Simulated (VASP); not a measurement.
Write the native input for VASP 6.6.1 that does the following.

```
Task                   : single point
Functional             : LDA
Potentials or basis    : VASP PAW LDA potentials, release 64 (Ta_pv, N)
Cutoff                 : 520 eV
k mesh                 : 18 × 18 × 10
Occupations            : gaussian, width 0.15 eV
Spin                   : no spin polarisation
Dipole correction      : no
Further INCAR settings : ALGO = Normal; EDIFF = 1e-07; NBANDS = 20
```

The structure of Ta2N lies in POSCAR:

```
Ta2N
1.0
    3.0045312940      0.0000000000      0.0000000000
   -1.5022656470      2.6020004270      0.0000000000
    0.0000000000      0.0000000000      4.5737979888
Ta N
2 1
Direct
    0.6666666667      0.3333333333      0.7466885012
    0.3333333333      0.6666666667      0.2533114988
    0.0000000000      0.0000000000      0.0000000000
```

These files were run (other wordings do the same):

INCAR

```
SYSTEM = Ta2N
  ALGO = Normal
  EDIFF = 1E-7
  ENCUT = 520
  ISIF = 2
  ISMEAR = 0
  LASPH = .TRUE.
  LCHARG = .FALSE.
  LREAL = .FALSE.
  LWAVE = .FALSE.
  NBANDS = 20
  NELM = 60
  PREC = Accurate
  SIGMA = 0.15
```

KPOINTS

```
k-points
0
G
  18 18 10
  0 0 0
```

Potentials or basis: VASP PAW LDA potentials, release 64 (Ta_pv, N).

The run is started by

```sh
$ cat potpaw_LDA.64/Ta_pv/POTCAR potpaw_LDA.64/N/POTCAR > POTCAR
$ mpirun -np 1 vasp_std > vasp.out
```

It gave:

```
Pressure               : 33.9 GPa
Largest force          : 0.512 eV/Å
Band gap on the k mesh : zero (an odd number of electrons rules out a gap without spin polarisation)
```

Caveat: the stress differs along the axes, from 31 to 39 GPa; spin-orbit coupling is left out, which moves the levels of the heavy elements.

It took 2.2 min on 1 thread of Intel(R) Xeon(R) Platinum 8259CL CPU @ 2.50GHz (Skylake/Cascade Lake), on a shared host, peak memory 0.31 GiB.
